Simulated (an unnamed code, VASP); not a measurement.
# CdS in VASP and in the unnamed code

INCAR

```
SYSTEM = CdS
  ALGO = Normal
  EDIFF = 1E-6
  EDIFFG = -0.04
  ENCUT = 600
  GGA = PE
  IBRION = 2
  ISIF = 3
  ISMEAR = 0
  LASPH = .True.
  LCHARG = .False.
  LREAL = .False.
  LWAVE = .False.
  NELM = 60
  NSW = 90
  PREC = Accurate
  SIGMA = 0.1
```

Contents of KPOINTS:

```
k-points
0
Gamma
  6 4 4
  0 0 0
```

POSCAR

```
CdS
1.0
    3.6053027100      0.0000000000      0.0000000000
    0.0000000000      3.9801880600      0.0000000000
    0.0000000000      0.0000000000      6.9085855900
Cd S
2 2
Direct
    0.5000000000      0.0000000000      0.1788195300
    0.5000000000      0.0000000000      0.8211804700
    0.5000000000      0.7597398800      0.5000000000
    0.5000000000      0.2402601200      0.5000000000
```

Input for the unnamed code:

```yaml
crystal:
  lattice:
    - [3.60530271, 0.0, 0.0]
    - [0.0, 3.98018806, 0.0]
    - [0.0, 0.0, 6.90858559]
  atoms:
    - { symbol: Cd, position: [0.5, 0.0, 0.17881953] }
    - { symbol: Cd, position: [0.5, 0.0, 0.82118047] }
    - { symbol: S, position: [0.5, 0.75973988, 0.5] }
    - { symbol: S, position: [0.5, 0.24026012, 0.5] }
basis:
  ecutwfc: 420
kpoints:
  mp_grid: { grid: [6, 4, 4] }
hamiltonian:
  xc: pbe
scf:
  occupations: { method: gaussian, width: 0.1 }
  lower_state_search: "off"
output:
  forces: true
  stress: true
  eigenvalues: true
relax:
  adjacent_minimum: "off"
  f_tol: 0.04
  max_steps: 70
  cell: { stress_tol: 0.4 }
```

Alike in both runs: task relaxation of cell and atoms; functional PBE; k mesh 6 × 4 × 4; occupations gaussian, width 0.1 eV; no spin polarisation.

```csv
,VASP,unnamed code
version,VASP 6.6.1,unnamed code
potentials or method,"VASP PAW PBE potentials, release 64 (Cd, S), cutoff 600 eV","scalar-relativistic, plane waves, PAW"
valence electrons in the cell,36,52
```

The unnamed code gave:

| Quantity | Value |
| --- | --- |
| gap on the k mesh at the Fermi level, each at its own relaxed structure (eV) | none |
| relaxed volume (Å³/atom) | 36.14 |
| relaxed length of the cell vector where the two differ most in proportion (Å) | 3.529 |

Q: What did VASP give for the same quantities?

A: gap on the k mesh at the Fermi level, each at its own relaxed structure (eV): none; relaxed volume (Å³/atom): 37.29; relaxed length of the cell vector where the two differ most in proportion (Å): 4.214.

A gap of «none» marks a metal or a gap that the smearing closes. One of these differences is far larger than is usual between the two programs; its cause wasn't traced. VASP's potentials hold 36 valence electrons a cell and the unnamed code's 52, so a difference there can come from the potentials and not from the codes.

The k mesh is coarse, so the values compare programs but aren't converged. Noted on VASP's run: the volume moved by over 15 %.

Time and hardware:

|  | VASP | unnamed code |
| --- | --- | --- |
| wall time | not given | 70 s |
| run on | 1 core | 1 thread |
| processor | AMD EPYC 9R45 (Zen 5) | Intel Xeon Platinum 8488C (Sapphire Rapids) |
| launch command | `mpirun -np 1 vasp_std > vasp.out` | `dft run input.yaml --threads 1 --pin off --max-ram 2560MiB --backend cpu --events-out ev --progress --plain --runs-dir out` |

Each time is that of a single run on a shared host, so it is rough. The unnamed code's time covers its whole relaxation, of 15 steps. The unnamed code was a development build. These times show the scale of the cost.
